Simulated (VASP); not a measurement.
Write the native input for VASP 6.6.1 that does the following.

```yaml
Task: single point
Functional: PBEsol
Potentials_or_basis: VASP PAW PBE potentials, release 64 (Ti_sv, Al)
Cutoff: 520 eV
k_mesh: 14 × 14 × 12
Occupations: gaussian, width 0.15 eV
Spin: no spin polarisation
Dipole_correction: no
Further_INCAR_settings: ALGO = Fast; EDIFF = 1e-07; NBANDS = 27
```

The structure of TiAl2 lies in POSCAR:

```
TiAl2
1.0
    1.8528172424     -5.7249628382      0.0000000000
    1.8528172424      5.7249628382      0.0000000000
    0.0000000000      0.0000000000      3.9724249782
Ti Al
2 4
Direct
    0.6562199823      0.3437800177      0.0000000000
    0.3437800177      0.6562199823      0.0000000000
    0.0000000000      0.0000000000      0.0000000000
    0.8270962381      0.1729037619      0.5000000000
    0.1729037619      0.8270962381      0.5000000000
    0.5000000000      0.5000000000      0.5000000000
```

This cell differs from its parent crystal: strain -0.050 along x and y, +0.000 along z.

The input as run:

INCAR

```
PREC = Accurate
ENCUT = 520
EDIFF = 1E-7
ISMEAR = 0
SIGMA = 0.15
LREAL = False
LASPH = True
NELM = 100
ALGO = Fast
ISIF = 2
LWAVE = False
LCHARG = False
GGA = PS
NBANDS = 27
```

KPOINTS

```
Automatic mesh
0
Gamma
  14 14 12
```

Potentials or basis: VASP PAW PBE potentials, release 64 (Ti_sv, Al).

Launch:

```console
$ cat potpaw_PBE.64/Ti_sv/POTCAR potpaw_PBE.64/Al/POTCAR > POTCAR
$ mpirun -np 1 vasp_std > vasp.out
```

It gave:

```
Pressure               : 15.0 GPa
Largest force          : 0.335 eV/Å
Band gap on the k mesh : zero (bands 18 and 19 overlap by 1.45 eV)
```

Caveat: the cell differs from its parent crystal (strain -0.050 along x and y, +0.000 along z); the stress differs along the axes, from 9 to 19 GPa; the PAW data sets were made with another functional, which shifts forces and pressure a little.

It took 31 min on 1 thread of Intel(R) Xeon(R) 6975P-C (Granite Rapids), with other jobs on the host, peak memory 0.83 GiB.
